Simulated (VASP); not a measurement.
Write the native input for VASP 6.6.1 that does the following.

```
Task                   : single point
Functional             : PBE
Dispersion             : D3(BJ)
Potentials or basis    : VASP PAW PBE potentials, release 64 (In_d, As)
Cutoff                 : 400 eV
k mesh                 : 9 × 9 × 1
Occupations            : gaussian, width 0.01 eV
Spin                   : no spin polarisation
Dipole correction      : yes
Further INCAR settings : ALGO = Normal; EDIFF = 1e-06; NBANDS = 16; NELMDL = -8
```

The structure of InAs lies in POSCAR:

```
InAs
1.0
    4.2860000000      0.0000000000      0.0000000000
   -2.1430000000      3.7117848806      0.0000000000
    0.0000000000      0.0000000000     28.0000000000
In As
1 1
Direct
    0.3333333333      0.6666666667      0.5179285714
    0.6666666667      0.3333333333      0.4820714286
```

One way to write it, as run:

INCAR

```
SYSTEM = InAs
PREC     = Accurate       ! precision mode
ENCUT    = 400            ! plane-wave cutoff, eV
EDIFF    = 1E-6           ! SCF threshold, eV
ISMEAR   = 0              ! smearing method
SIGMA    = 0.01           ! smearing width, eV
LREAL    = .False.        ! projectors in reciprocal space
LASPH    = .True.         ! aspherical terms in the spheres
NELM     = 120            ! most SCF steps
ALGO     = Normal         ! electronic algorithm
ISIF     = 2              ! what is computed and relaxed
LWAVE    = .False.        ! write WAVECAR
LCHARG   = .False.        ! write CHGCAR
LDIPOL   = .True.       
IDIPOL   = 3            
DIPOL    = 0.5 0.5 0.500
GGA      = PE             ! functional
IVDW     = 12             ! dispersion correction
NBANDS   = 16             ! bands
GGA_COMPAT= .False.      
NELMDL   = -8
```

KPOINTS

```
Automatic mesh
0
Gamma
  9 9 1
  0 0 0
```

Potentials or basis: VASP PAW PBE potentials, release 64 (In_d, As).

Command:

```sh
$ cat potpaw_PBE.64/In_d/POTCAR potpaw_PBE.64/As/POTCAR > POTCAR
$ mpirun -np 1 vasp_std > vasp.out
```

Results of the run:

```json
{
 "Largest force": "1.008 eV/Å",
 "Band gap on the k mesh": "0.78 eV (least direct gap 0.94 eV)",
 "Dispersion energy per atom": "-0.136 eV"
}
```

Caveat: spin-orbit coupling is left out, which moves the levels of the heavy elements.

Wall time 61 s on 1 thread of Intel(R) Xeon(R) 6975P-C (Granite Rapids), on a shared host, peak memory 0.39 GiB.
